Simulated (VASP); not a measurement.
# MoSeO in VASP: single point with HSE06

Aim: the single point of MoSeO with HSE06.

All numbers are computed with VASP 6.6.1; they aren't measurements. Logs are shortened: lines on timing, memory, paths and dates and some standing lists are left out, and cuts for length are marked.

### 1 The cell of the first run

The cell holds a slab with vacuum, 3 atoms: a = 3.058 Å, b = 3.078 Å, c = 30.155 Å, α = 90.00°, β = 90.00°, γ = 120.64°.

### 2 Single point, HSE06 (shear xy strain -1.5%)

POSCAR reads:

```
MoSeO
1.0
    3.0577182490     -0.0229328869      0.0000000000
   -1.5487195871      2.6595281247      0.0000000000
    0.0000000000      0.0000000000     30.1549739584
Mo O Se
1 1 1
Direct
    0.3342147978      0.6666985725      0.3056674968
    0.6658990185      0.3333385597      0.3422243465
    0.6665528504      0.3332962011      0.2474828314
```

INCAR.step1 reads:

```
PREC = Accurate ; ENCUT = 520
EDIFF = 1E-5 ; ISMEAR = 0
SIGMA = 0.01 ; LREAL = F
LASPH = T ; NELM = 80
ALGO = Normal ; ISIF = 2
LWAVE = T ; LCHARG = F
LDIPOL = T ; IDIPOL = 3
DIPOL = 0.5 0.5 0.298 ; GGA = PE
NBANDS = 20 ; KPAR = 2
```

INCAR.step2 reads:

```
PREC = Accurate ; ENCUT = 520
EDIFF = 1E-6 ; ISMEAR = 0
SIGMA = 0.01 ; LREAL = F
LASPH = T ; NELM = 80
ALGO = Normal ; ISIF = 2
LWAVE = F ; LCHARG = F
LDIPOL = T ; IDIPOL = 3
DIPOL = 0.5 0.5 0.298 ; GGA = PE
LHFCALC = T ; HFSCREEN = 0.2079
PRECFOCK = Normal ; ISTART = 1
NBANDS = 20 ; KPAR = 2
```

KPOINTS reads:

```
regular mesh
0
Gamma
  6 6 1
```

Potentials or basis: VASP PAW PBE potentials, release 64 (Mo_sv, O, Se).

On the command line:

```sh
> cat potpaw_PBE.64/Mo_sv/POTCAR potpaw_PBE.64/O/POTCAR potpaw_PBE.64/Se/POTCAR > POTCAR
> cp INCAR.step1 INCAR
> mpirun -np 2 vasp_std > vasp.out
> cp INCAR.step2 INCAR
> mpirun -np 2 vasp_std > vasp.out
```

OUTCAR:

```text
PREC = Accurate
   ENCUT = 520
   EDIFF = 1E-6
   ISMEAR = 0
   LREAL = F
   LASPH = T
   NELM = 80
   ISIF = 2
   GGA = PE
   LHFCALC = T
   HFSCREEN = 0.2079
   PRECFOCK = Normal
   ISTART = 1

 ion  position               nearest neighbor table
   1  0.334  0.667  0.306-   2 2.08   2 2.08   2 2.09   3 2.48   3 2.49   3 2.50
   2  0.666  0.333  0.342-   1 2.08   1 2.08   1 2.09
   3  0.667  0.333  0.247-   1 2.48   1 2.49   1 2.50

  LATTYP: Found a simple monoclinic cell.
 ALAT       =     3.0378794264
 B/A-ratio  =     9.9263235058
 C/A-ratio  =     1.0065587921
 COS(beta)  =    -0.4902045493

  Lattice vectors:

 A1 = (   1.5089986619,   2.6365952378,   0.0000000000)
 A2 = (   0.0000000000,   0.0000000000, -30.1549739584)
 A3 = (  -3.0577182490,   0.0229328869,   0.0000000000)

Analysis of symmetry for initial positions (statically):
=====================================================================
 Subroutine PRICEL returns:
 Original cell was already a primitive cell.

 Routine SETGRP: Setting up the symmetry group for a
 simple monoclinic supercell.

 Subroutine GETGRP returns: Found  1 space group operations
 (whereof  1 operations were pure point group operations)
 out of a pool of  4 trial point group operations.

The static configuration has the point symmetry C_1 .

Analysis of symmetry for dynamics (positions and initial velocities):
=====================================================================
 Subroutine PRICEL returns:
 Original cell was already a primitive cell.

 Routine SETGRP: Setting up the symmetry group for a
 simple monoclinic supercell.

 Subroutine GETGRP returns: Found  1 space group operations
 (whereof  1 operations were pure point group operations)
 out of a pool of  4 trial point group operations.

The dynamic configuration has the point symmetry C_1 .

 Subroutine INISYM returns: Found  1 space group operations
 (whereof  1 operations are pure point group operations),
 and found     1 'primitive' translations

----------------------------------------------------------------------------------------

                                     Primitive cell

[... 93 lines left out ...]
   ISIF   =      2    stress and relaxation
   ISYM   =      3    0-nonsym 1-usesym 2-fastsym
   POTIM  = 0.5000    time-step for ionic-motion
   TEBEG  =    0.0;   TEEND  =   0.0 temperature during run
   PSTRESS=    0.0 pullay stress
   NELECT =      26.0000    total number of electrons
   NUPDOWN=      -1.0000    fix difference up-down
   EMIN   =  10.00;   EMAX   =-10.00  energy-range for DOS
   EFERMI =   0.00;   METHOD = LEGACY
   ISMEAR =     0;   SIGMA  =   0.01  broadening in eV -4-tet -1-fermi 0-gaus
   EFERMI_NEDOS =   21; number of points for ismear=-14 and -15
   IALGO  =     38    algorithm
   IMIX   =      1    mixing-type and parameters
     AMIX     =   0.40;   BMIX     =  1.00
     AMIX_MAG =   1.60;   BMIX_MAG =  1.00
  volume/ion in A,a.u.               =      81.38       549.21
  Fermi-wavevector in a.u.,A,eV,Ry     =   0.775972  1.466374  8.192506  0.602132
  Thomas-Fermi vector in A             =   1.878351
   LORBIT       =      0    0 simple, 1 ext, 2 COOP (PROOUT), +10 PAW based schemes
   GGA     = PE    functional components
   LHFCALC =     T    Hartree Fock is set to
   PRECFOCK=normal    Normal, Fast or Accurate (Low or Medium for compatibility)
   ENCUT4O =  -1.0   cutoff for four orbital integrals eV
   NKREDX  =     1    reduce k-point grid by
   NKREDY  =     1    reduce k-point grid by
   NKREDZ  =     1    reduce k-point grid by
   AEXX    =    0.2500 exact exchange contribution
   HFSCREEN=    0.2079 screening length (either q_TF or 0.3 A-1)
   HFSCREENC=   0.2079 screening length for correlation (either q_TF or 0.3 A-1)
   ENCUTFOCK=  -1.0 apply spherical cutoff to Coloumb kernel
   IVDW    =     0    specifies the selected vdW correction
   LEPSILON=     F    determine dielectric tensor
   LRPA    =     F    only Hartree local field effects (RPA)
 non-spin polarized calculation
 Gauss-broadening in eV      SIGMA  =   0.01
  energy-cutoff  :      520.00
  volume of cell :      244.15
 maximum number of plane-waves:      6604
  NGX = 18; NGY = 18; NGZ =180

 number of electron      26.0000003 magnetization

 dipolmoment           0.000000      0.000000      0.103252 electrons x Angstroem

 Free energy of the ion-electron system (eV)
  ---------------------------------------------------
  ext. energy  EPLUGINS =         0.00000000
  ---------------------------------------------------
  free energy    TOTEN  =       -27.69153432 eV

  energy without entropy =      -27.69153432  energy(sigma->0) =      -27.69153432

 E-fermi :  -3.3074     XC(G=0):  -2.0688

 val. band max:       -3.4080628504   @ k =   0.0000   0.0000   0.0000
 cond. band min:      -2.0939104260   @ k =   0.3333   0.3333   0.0000
 fundamental gap:      1.3141524243
 Fermi energy:        -3.3074003687

 k-point     1 :       0.0000    0.0000    0.0000
  band No.  band energies     occupation
      1     -69.4295      2.00000
      2     -42.1947      2.00000
      3     -41.7843      2.00000
      4     -41.7532      2.00000
      5     -24.5052      2.00000
      6     -20.3561      2.00000
[... 449 lines left out ...]
     19       4.8815      0.00000
     20       5.3924      0.00000

------------------------ aborting loop because EDIFF is reached ----------------------------------------

 vacuum level on the upper side and lower side of the slab       (xc-potential included)         1.133        -1.134

  FORCE on cell =-STRESS in cart. coord.  units (eV):
  Direction    XX          YY          ZZ          XY          YZ          ZX
  --------------------------------------------------------------------------------------
  -------------------------------------------------------------------------------------
  Total       -1.2247300     -1.2177398     -1.0375014      0.4653025      0.0003422     -0.0077001
  in kB       -8.0369422     -7.9910708     -6.8083080      3.0534151      0.0022459     -0.0505294
  external PRESSURE =      -7.6121070 kB  Pullay stress =       0.0000000 kB

 VOLUME and BASIS-vectors are now :
 -----------------------------------------------------------------------------
  energy-cutoff  :      520.00
  volume of cell :      244.15
      direct lattice vectors                 reciprocal lattice vectors
     3.057718249 -0.022932887  0.000000000     0.328475857  0.191280923  0.000000000
    -1.548719587  2.659528125  0.000000000     0.002832420  0.377655951  0.000000000
     0.000000000  0.000000000 30.154973958     0.000000000  0.000000000  0.033162025

 POSITION                                       TOTAL-FORCE (eV/Angst)
 -----------------------------------------------------------------------------------
     -0.01059      1.76544      9.21740        -0.013036      0.000070     -0.054196
      1.51988      0.87125     10.31977         0.005307      0.000086     -0.306762
      1.52195      0.87112      7.46284         0.007729     -0.000156      0.360958
 -----------------------------------------------------------------------------------
    total drift:                                0.000035      0.000026      0.002584

  FREE ENERGIE OF THE ION-ELECTRON SYSTEM (eV)
  ---------------------------------------------------
  free  energy   TOTEN  =       -27.6915343194 eV

  energy  without entropy=      -27.6915343194  energy(sigma->0) =      -27.69153432

 vacuum level on the upper side and lower side of the slab         3.492         1.183
```

OSZICAR.step1:

```text
N       E                     dE             d eps       ncg     rms          rms(c)
DAV:   1     0.165769189561E+03    0.16577E+03   -0.13261E+04  1112   0.990E+02
DAV:   2    -0.101881884438E+02   -0.17596E+03   -0.16977E+03  1100   0.227E+02
DAV:   3    -0.257328979473E+02   -0.15545E+02   -0.15426E+02  1132   0.637E+01
DAV:   4    -0.259166056688E+02   -0.18371E+00   -0.18301E+00  1068   0.726E+00
DAV:   5    -0.259183130925E+02   -0.17074E-02   -0.17071E-02  1004   0.699E-01    0.259E+01
DAV:   6    -0.234457606753E+02    0.24726E+01   -0.22068E+01   944   0.329E+01    0.771E+00
DAV:   7    -0.230879295120E+02    0.35783E+00   -0.95962E+00   940   0.190E+01    0.764E+00
DAV:   8    -0.227879708503E+02    0.29996E+00   -0.20342E+00   940   0.925E+00    0.966E-01
DAV:   9    -0.227699516584E+02    0.18019E-01   -0.19625E-01   964   0.259E+00    0.420E-01
DAV:  10    -0.227681727791E+02    0.17789E-02   -0.19689E-02   916   0.909E-01    0.193E-01
DAV:  11    -0.227677679956E+02    0.40478E-03   -0.30529E-03   960   0.373E-01    0.670E-02
DAV:  12    -0.227676446619E+02    0.12333E-03   -0.45400E-04  1076   0.127E-01    0.281E-02
DAV:  13    -0.227676517539E+02   -0.70920E-05   -0.74626E-05   972   0.547E-02
   1 F= -.22767652E+02 E0= -.22767652E+02  d E =-.106528E-60
```

It took 70 min on 2 MPI ranks of Intel Xeon Platinum 8375C at 2.90GHz (Ice Lake), shared host; peak memory 0.58 GiB.

Results:

```
Free energy            : -27.6915 eV
Largest force          : 0.361 eV/Å
Band gap on the k mesh : 1.31 eV (least direct gap 2.54 eV)
```

Forces in eV/Å, atoms in the order of the input:
```
Mo  -0.013  0.000 -0.054
O    0.005  0.000 -0.307
Se   0.008  0.000  0.361
```

Caveat: the cell differs from its parent crystal (shear xy strain -1.5%); the PAW data sets were made with another functional, which shifts forces and pressure a little.
